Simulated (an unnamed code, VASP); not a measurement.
# One calculation of KBr, two programs

```xyz
2
Lattice="3.9759 0.0000 0.0000 0.0000 3.9759 0.0000 0.0000 0.0000 3.9759" Properties=species:S:1:pos:R:3 pbc="T T T"
K     0.0000    0.0000    0.0000
Br    1.9879    1.9879    1.9879
```

Alike in both runs: task single point; functional r2SCANh; k mesh 4 × 4 × 4; no spin polarisation.

```csv
,VASP,unnamed code
version,VASP 6.6.1,unnamed code
potentials or method,"VASP PAW PBE potentials, release 64 (K_sv, Br)","plane waves, PAW"
plane-wave cutoff (eV),520,500
occupations,"gaussian, width 0.01 eV",fixed
valence electrons in the cell,16,16
```

```csv
,VASP,unnamed code,unnamed code less VASP
gap on the k mesh at the Fermi level (eV),5.39,5.38,-0.011
pressure (GPa),0.0,0.0,+0.03
```

VASP's potentials were made for PBE, not for r2SCANh. The unnamed code's warnings: stress exchange threshold loose, stress scf threshold loose.

Cost of the runs:

- unnamed code: 19 s of wall time on 2 threads of an Arm Neoverse V2, started by `dft run input.yaml --threads 2 --pin off --max-ram 2211MiB --backend cpu --events-out ev --progress --plain --runs-dir out`.

Each time is that of a single run on a host shared with other jobs, which can slow it. A run may also have computed things that aren't shown. The unnamed code was a development build. These times show the scale of the cost.
